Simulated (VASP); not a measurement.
## FeGe: relaxation of the atoms with LDA

The system is FeGe.

```
Fe Ge
1.0
     4.74603    0.00000    0.00000
     0.00000    4.74603    0.00000
     0.00000    0.00000    4.74603
Fe Ge
4 4
Cartesian
  0.6418 0.6418 0.6418
  1.7313 4.1043 3.0148
  3.0148 1.7313 4.1043
  4.1043 3.0148 1.7313
  3.9955 3.9955 3.9955
  3.1236 0.7505 1.6225
  1.6225 3.1236 0.7505
  0.7505 1.6225 3.1236
```

```yaml
Program: VASP 6.6.1
Task: relaxation of the atoms
Functional: LDA
Potentials_or_basis: VASP PAW LDA potentials, release 64 (Fe, Ge_d)
Cutoff: 520 eV
k_mesh: 10 × 10 × 10
Occupations: gaussian, width 0.03 eV
Spin: no spin polarisation
Dipole_correction: no
Further_INCAR_settings: ALGO = Normal; EDIFF = 1e-06; IBRION = 2; EDIFFG = -0.005; NSW = 45
```

| Property | Result |
| --- | --- |
| Energy gained by relaxing | 18.9 meV/atom |
| Ionic steps | 6 |
| Pressure after relaxing | -19.2 GPa |
| Band gap on the k mesh | 0.07 eV (least direct gap 0.11 eV) |

Forces on the atoms (eV/Å):
```
Fe  -0.001 -0.001 -0.001
Fe   0.001  0.001 -0.001
Fe  -0.001  0.001  0.001
Fe   0.001 -0.001  0.001
Ge  -0.001 -0.001 -0.001
Ge   0.001  0.001 -0.001
Ge  -0.001  0.001  0.001
Ge   0.001 -0.001  0.001
```

The path:
```csv
step,energy change (eV),largest force (eV/Å),pressure (GPa)
1,0.0000,0.4748,-21.98
2,-0.0737,0.3757,-21.36
3,-0.1441,0.1407,-19.43
4,-0.1442,0.1351,-19.56
5,-0.1506,0.0464,-19.34
6,-0.1514,0.0022,-19.23
```

Final structure:
```cif
data_structure
_symmetry_space_group_name_H-M 'P 1'
_symmetry_Int_Tables_number 1
_cell_length_a 4.7460
_cell_length_b 4.7460
_cell_length_c 4.7460
_cell_angle_alpha 90.000
_cell_angle_beta 90.000
_cell_angle_gamma 90.000
_cell_volume 106.90
loop_
_atom_site_label
_atom_site_type_symbol
_atom_site_fract_x
_atom_site_fract_y
_atom_site_fract_z
_atom_site_occupancy
Fe1 Fe 0.12452 0.12452 0.12452 1
Fe2 Fe 0.37548 0.87548 0.62452 1
Fe3 Fe 0.62452 0.37548 0.87548 1
Fe4 Fe 0.87548 0.62452 0.37548 1
Ge1 Ge 0.83417 0.83417 0.83417 1
Ge2 Ge 0.66583 0.16583 0.33417 1
Ge3 Ge 0.33417 0.66583 0.16583 1
Ge4 Ge 0.16583 0.33417 0.66583 1
```

Levels at points of the mesh, in eV from the valence-band top:
```csv
k point,band 42,band 43,band 44,band 45,band 46,band 47
"(0.00, 0.00, 0.00)",-0.23,-0.04,-0.04,0.37,0.37,0.37
"(0.50, 0.00, 0.00)",-0.30,-0.03,-0.03,0.11,0.11,1.35
"(0.50, 0.50, 0.00)",-0.81,-0.27,-0.27,0.50,0.50,0.85
"(0.50, 0.50, 0.50)",-0.44,-0.44,-0.44,0.31,0.31,0.31
```

It took 5.5 min on 4 MPI ranks on Intel(R) Xeon(R) Platinum 8559C (Emerald Rapids) (shared host), peak memory 0.4 GiB a rank.

A k mesh can miss the band edges. Spin polarisation is off, so any magnetic state and its effect on volume and gap are missing.
